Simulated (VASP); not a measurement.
**LaYN2: single point with PBE**

The system is LaYN2.

```
Y La N
1.0
     4.05155    0.00000    0.00000
    -2.02578    3.50875    0.00000
     0.00000    0.00000    5.54344
Y La N
1 1 2
Direct
  0.33333 0.66667 0.97675
  0.66667 0.33333 0.46486
  0.33333 0.66667 0.38338
  0.66667 0.33333 0.92500
```

```
Program             : VASP 6.6.1
Task                : single point
Functional          : PBE
Potentials or basis : VASP PAW PBE potentials, release 64 (Y_sv, La, N)
Cutoff              : 600 eV
k mesh              : 6 × 6 × 4
Occupations         : gaussian, width 0.01 eV
Spin                : no spin polarisation
```

| Item | Value |
| --- | --- |
| Pressure | 0.4 GPa |
| Largest force | 0.025 eV/Å |
| Band gap on the k mesh | 1.83 eV (least direct gap 1.93 eV) |

Forces in eV/Å, atoms in the order of the input:
```
Y    0.000  0.000 -0.004
La   0.000  0.000  0.025
N    0.000  0.000  0.001
N    0.000  0.000 -0.022
```

Stress tensor (GPa, compression positive):
```
0.29 0.00 0.00
0.00 0.29 0.00
0.00 0.00 0.48
```

Levels at points of the mesh, in eV from the valence-band top:
```tsv
k point	band 14	band 15	band 16	band 17	band 18	band 19
(0.00, 0.00, 0.00)	-1.29	-0.95	-0.10	1.83	3.41	3.41
(0.50, 0.00, 0.00)	-0.56	-0.15	-0.15	2.33	3.04	3.29
(0.00, 0.00, 0.50)	-1.52	-1.52	-1.44	2.95	3.57	4.23
(0.50, 0.00, 0.50)	-0.70	-0.67	-0.27	3.14	3.39	4.06
```

It took 82 s on 1 thread of Intel(R) Xeon(R) Processor (Emerald Rapids) (shared host), peak memory 0.27 GiB.

Caveat: spin-orbit coupling is left out, which moves the levels of the heavy elements. A k mesh can miss the band edges.
